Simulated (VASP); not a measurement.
Set up this calculation in VASP 6.6.1, as the native input.

```
Task                   : relaxation of volume and atoms at fixed shape
Functional             : r2SCAN
Potentials or basis    : VASP PAW PBE potentials, release 64 (I)
Cutoff                 : 600 eV
k mesh                 : 5 × 5 × 2
Occupations            : gaussian, width 0.05 eV
Spin                   : no spin polarisation
Dipole correction      : no
Further INCAR settings : ALGO = Normal; EDIFF = 1e-06; IBRION = 2; EDIFFG = -0.03; NSW = 80; ISIF = 8
```

I:

```
I
1.0
     3.63503   -2.39502    0.00000
     3.63503    2.39502    0.00000
     0.00000    0.00000    9.79344
I
4
Cartesian
  3.6350 -1.6799 8.6613
  3.6350 0.7152 6.0288
  3.6350 1.6799 1.1321
  3.6350 -0.7152 3.7646
```

The input as run:

POSCAR

```
I
1.0
    3.6350350000     -2.3950200000      0.0000000000
    3.6350350000      2.3950200000      0.0000000000
    0.0000000000      0.0000000000      9.7934400000
I
4
Direct
    0.8507000000      0.1493000000      0.8844000000
    0.3507000000      0.6493000000      0.6156000000
    0.1493000000      0.8507000000      0.1156000000
    0.6493000000      0.3507000000      0.3844000000
```

INCAR.step1

```
PREC = Accurate
ENCUT = 600
ISMEAR = 0
SIGMA = 0.05
LREAL = F
LASPH = T
NELM = 80
GGA = PE
ALGO = Normal
EDIFF = 1E-4
LWAVE = T
LCHARG = F
```

INCAR.step2

```
PREC = Accurate
ENCUT = 600
EDIFF = 1E-6
ISMEAR = 0
SIGMA = 0.05
LREAL = F
LASPH = T
NELM = 80
ALGO = Normal
ISIF = 8
LWAVE = F
LCHARG = F
METAGGA = R2SCAN
LMIXTAU = T
IBRION = 2
NSW = 80
EDIFFG = -0.03
ISTART = 1
```

KPOINTS

```
Automatic mesh
0
Gamma
  5 5 2
```

Potentials or basis: VASP PAW PBE potentials, release 64 (I).

Command:

```console
$ cat potpaw_PBE.64/I/POTCAR > POTCAR
$ cp INCAR.step1 INCAR
$ mpirun -np 1 vasp_std > vasp.out
$ cp INCAR.step2 INCAR
$ mpirun -np 1 vasp_std > vasp.out
```

It gave:

```yaml
Relaxed_volume: 42.88 Å³/atom
Relaxed_cell: a = 4.362 Å, b = 4.362 Å, c = 9.813 Å, α = 90.00°, β = 90.00°, γ = 66.76°
Space_group_after_relaxing_to_0.1_Å: Cmce (No. 64)
Energy_gained_by_relaxing: 12.1 meV/atom
Ionic_steps: 6
Pressure_after_relaxing: 0.1 GPa
Largest_force_after_relaxing: 0.018 eV/Å
Band_gap_on_the_k_mesh: 1.37 eV (least direct gap 1.47 eV)
```

Caveat: the PAW data sets were made with another functional, which shifts forces and pressure a little; spin-orbit coupling is left out, which moves the levels of the heavy elements.

Run time: 6.5 min on 1 thread of Intel(R) Xeon(R) 6975P-C (Granite Rapids), on a shared host, peak memory 0.37 GiB.
